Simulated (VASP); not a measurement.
The system is Fe.

```
Fe
1.0
     0.00000    1.75523    1.75523
     1.75523    0.00000    1.75523
     1.75523    1.75523    0.00000
Fe
1
Direct
  0.00000 0.00000 0.00000
```

```yaml
Program: VASP 6.6.1
Task: relaxation of cell and atoms
Functional: PBE
Dispersion: D3(BJ)
Potentials_or_basis: VASP PAW PBE potentials, release 64 (Fe)
Cutoff: 600 eV
k_mesh: 9 × 9 × 9
Occupations: methfessel-paxton, width 0.01 eV
Spin: no spin polarisation
```

At the start: pressure -19.8 GPa; volume 10.82 Å³/atom.

How do energy, volume and symmetry change on relaxing?

Over 4 steps the energy falls by 54.4 meV/atom and the volume is 10.00 Å³/atom (-7.5 %); space group Fm-3m (No. 225, to 0.05 Å).

Step by step:
```csv
step,energy change (eV),largest force (eV/Å),pressure (GPa),volume (Å³)
1,0.0000,0.0000,-19.83,10.82
2,0.1024,0.0000,49.15,8.85
3,-0.0544,0.0000,-0.76,10.03
4,-0.0544,0.0000,-0.15,10.00
```

Final structure:
```
Fe
1.0
     0.00000    1.71025    1.71025
     1.71025    0.00000    1.71025
     1.71025    1.71025    0.00000
Fe
1
Direct
  0.00000 0.00000 0.00000
```

Caveat: the run has no spin polarisation; pairwise dispersion overbinds metals, which lowers pressure and volume.

The PBE+D3(BJ) cell relaxation behind this needed 8.6 s of wall time on one MPI rank of Intel Xeon Platinum 8488C (Sapphire Rapids). Command: `mpirun -np 1 vasp_std > vasp.out`. The host was shared with other jobs, which can slow a run.
